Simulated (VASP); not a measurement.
Wanted: the native input for a VASP 6.6.1 run.

```yaml
Task: single point
Functional: PBE
Potentials_or_basis: VASP PAW PBE potentials, release 64 (Cu, O)
Cutoff: 520 eV
k_mesh: 2 × 2 × 2
Occupations: gaussian, width 0.05 eV
Spin: no spin polarisation
Dipole_correction: no
Further_INCAR_settings: LREAL = Auto; ALGO = Normal; EDIFF = 1e-06; NBANDS = 310
```

The structure of CuO lies in POSCAR:

```
CuO
1.0
   -7.9638720000      0.0000000000      0.0000000000
    0.0000000000     -8.6142000000      0.0000000000
    3.9819360000      4.3071000000     10.3118560000
Cu O
32 32
Direct
    0.8750000000      0.3750000000      0.5000000000
    0.6250000000      0.1250000000      0.5000000000
    0.8750000000      0.3750000000      0.0000000000
    0.6250000000      0.1250000000      0.0000000000
    0.8750000000      0.8750000000      0.0000000000
    0.3750000000      0.3750000000      0.5000000000
    0.6250000000      0.6250000000      0.0000000000
    0.8750000000      0.8750000000      0.5000000000
    0.1250000000      0.1250000000      0.5000000000
    0.3750000000      0.3750000000      0.0000000000
    0.6250000000      0.6250000000      0.5000000000
    0.1250000000      0.1250000000      0.0000000000
    0.3750000000      0.8750000000      0.0000000000
    0.1250000000      0.6250000000      0.0000000000
    0.3750000000      0.8750000000      0.5000000000
    0.1250000000      0.6250000000      0.5000000000
    0.0000000000      0.2500000000      0.2500000000
    0.7500000000      0.0000000000      0.2500000000
    0.0000000000      0.2500000000      0.7500000000
    0.7500000000      0.0000000000      0.7500000000
    0.0000000000      0.7500000000      0.7500000000
    0.5000000000      0.2500000000      0.2500000000
    0.7500000000      0.5000000000      0.7500000000
    0.0000000000      0.7500000000      0.2500000000
    0.2500000000      0.0000000000      0.2500000000
    0.5000000000      0.2500000000      0.7500000000
    0.7500000000      0.5000000000      0.2500000000
    0.2500000000      0.0000000000      0.7500000000
    0.5000000000      0.7500000000      0.7500000000
    0.2500000000      0.5000000000      0.7500000000
    0.5000000000      0.7500000000      0.2500000000
    0.2500000000      0.5000000000      0.2500000000
    0.8125000000      0.0625000000      0.1250000000
    0.8125000000      0.0625000000      0.6250000000
    0.8125000000      0.5625000000      0.6250000000
    0.3125000000      0.0625000000      0.1250000000
    0.5625000000      0.3125000000      0.6250000000
    0.8125000000      0.5625000000      0.1250000000
    0.3125000000      0.0625000000      0.6250000000
    0.5625000000      0.3125000000      0.1250000000
    0.3125000000      0.5625000000      0.6250000000
    0.5625000000      0.8125000000      0.1250000000
    0.0625000000      0.3125000000      0.6250000000
    0.3125000000      0.5625000000      0.1250000000
    0.5625000000      0.8125000000      0.6250000000
    0.0625000000      0.3125000000      0.1250000000
    0.0625000000      0.8125000000      0.1250000000
    0.0625000000      0.8125000000      0.6250000000
    0.9375000000      0.1875000000      0.3750000000
    0.9375000000      0.1875000000      0.8750000000
    0.9375000000      0.6875000000      0.8750000000
    0.4375000000      0.1875000000      0.3750000000
    0.6875000000      0.4375000000      0.8750000000
    0.9375000000      0.6875000000      0.3750000000
    0.4375000000      0.1875000000      0.8750000000
    0.6875000000      0.4375000000      0.3750000000
    0.4375000000      0.6875000000      0.8750000000
    0.6875000000      0.9375000000      0.3750000000
    0.1875000000      0.4375000000      0.8750000000
    0.4375000000      0.6875000000      0.3750000000
    0.6875000000      0.9375000000      0.8750000000
    0.1875000000      0.4375000000      0.3750000000
    0.1875000000      0.9375000000      0.3750000000
    0.1875000000      0.9375000000      0.8750000000
```

The input as run:

INCAR

```
PREC     = Accurate       # precision mode
ENCUT    = 520            # plane-wave cutoff, eV
EDIFF    = 1E-6           # SCF threshold, eV
ISMEAR   = 0              # smearing method
SIGMA    = 0.05           # smearing width, eV
LREAL    = Auto         
LASPH    = True           # aspherical terms in the spheres
NELM     = 100            # most SCF steps
ALGO     = Normal         # electronic algorithm
ISIF     = 2              # what is computed and relaxed
LWAVE    = False          # write WAVECAR
LCHARG   = False          # write CHGCAR
GGA      = PE             # functional
NBANDS   = 310            # bands
LUSENCCL = False
```

KPOINTS

```
regular mesh
0
Gamma
  2 2 2
```

Potentials or basis: VASP PAW PBE potentials, release 64 (Cu, O).

Launch:

```sh
$ cat potpaw_PBE.64/Cu/POTCAR potpaw_PBE.64/O/POTCAR > POTCAR
$ mpirun -np 1 vasp_std > vasp.out
```

Results of the run:

```
Pressure               : 2.0 GPa
Band gap on the k mesh : zero (bands 272 and 273 overlap by 0.16 eV)
```

Caveat: the k points lie up to 0.42 Å⁻¹ apart; semilocal functionals underestimate gaps, and a narrow one can read as zero; semilocal functionals often make such compounds metallic where correlation or magnetic order opens a gap, which also shifts bond lengths.

It took 6.9 min on 1 × NVIDIA H100 80GB with 1 thread of AMD EPYC 7R13 Processor (Zen 3) (shared host), peak memory 2 GiB.
